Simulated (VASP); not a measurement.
Set up this calculation in VASP 6.6.1, as the native input.

```yaml
Task: single point
Functional: LDA
Potentials_or_basis: VASP PAW LDA potentials, release 64 (Al, Fe, B)
Cutoff: 600 eV
k_mesh: 3 × 3 × 3
Occupations: tetrahedron
Spin: collinear spin
Starting_moments: "[-0.13, 1.53, 1.53, 1.53, -0.12] μB"
Dipole_correction: no
Further_INCAR_settings: ALGO = Normal; EDIFF = 1e-06; NBANDS = 27
```

The structure of AlFe3B lies in POSCAR:

```
AlFe3B
1.0
    3.8223220000      0.0000000000      0.0000000000
    0.0000000000      3.8223220000      0.0000000000
    0.0000000000      0.0000000000      3.8223220000
Al Fe B
1 3 1
Direct
    0.8480000000      0.7200000000      0.8690000000
    0.8480000000      0.2200000000      0.3690000000
    0.3480000000      0.7200000000      0.3690000000
    0.3480000000      0.2200000000      0.8690000000
    0.3480000000      0.2200000000      0.3690000000
```

One way to write it, as run:

INCAR

```
SYSTEM = AlFe3B
PREC     = Accurate       ! precision mode
ENCUT    = 600            ! plane-wave cutoff, eV
EDIFF    = 1E-6           ! SCF threshold, eV
ISMEAR   = -5             ! smearing method
SIGMA    = 0.1            ! smearing width, eV
LREAL    = .False.        ! projectors in reciprocal space
LASPH    = .True.         ! aspherical terms in the spheres
NELM     = 200            ! most SCF steps
ALGO     = Normal         ! electronic algorithm
ISIF     = 2              ! what is computed and relaxed
LWAVE    = .False.        ! write WAVECAR
LCHARG   = .True.         ! write CHGCAR
ISPIN    = 2              ! spin polarisation
MAGMOM   = -0.13 1.53 1.53 1.53 -0.12 ! initial moments
LORBIT   = 11             ! projections on sites
LMAXMIX  = 4              ! l up to which the mixer works
LELF     = .True.         ! ELF
LVHAR    = .True.       
NBANDS   = 27             ! bands
GGA_COMPAT= .False.
```

KPOINTS

```
regular mesh
0
Gamma
  3 3 3
  0 0 0
```

Potentials or basis: VASP PAW LDA potentials, release 64 (Al, Fe, B).

Run with:

```console
$ cat potpaw_LDA.64/Al/POTCAR potpaw_LDA.64/Fe/POTCAR potpaw_LDA.64/B/POTCAR > POTCAR
$ mpirun -np 1 vasp_std > vasp.out
```

Results of the run:

```json
{
  "Pressure": "-13.2 GPa",
  "Band gap on the k mesh": "zero (filled and empty bands overlap)",
  "Net moment": "4.00 μB per cell",
  "Site moments": "Al -0.05; Fe +1.40; B -0.10 μB",
  "Valence electrons inside the program's atomic spheres": "Al 0.75; Fe 7.47; B 2.12"
}
```

Caveat: the k points lie up to 0.55 Å⁻¹ apart; tetrahedron occupations give inexact forces and stress in metals.

Run time: 11 s on 1 thread of Intel Xeon 8481C, with other jobs on the host, peak memory 0.17 GiB.
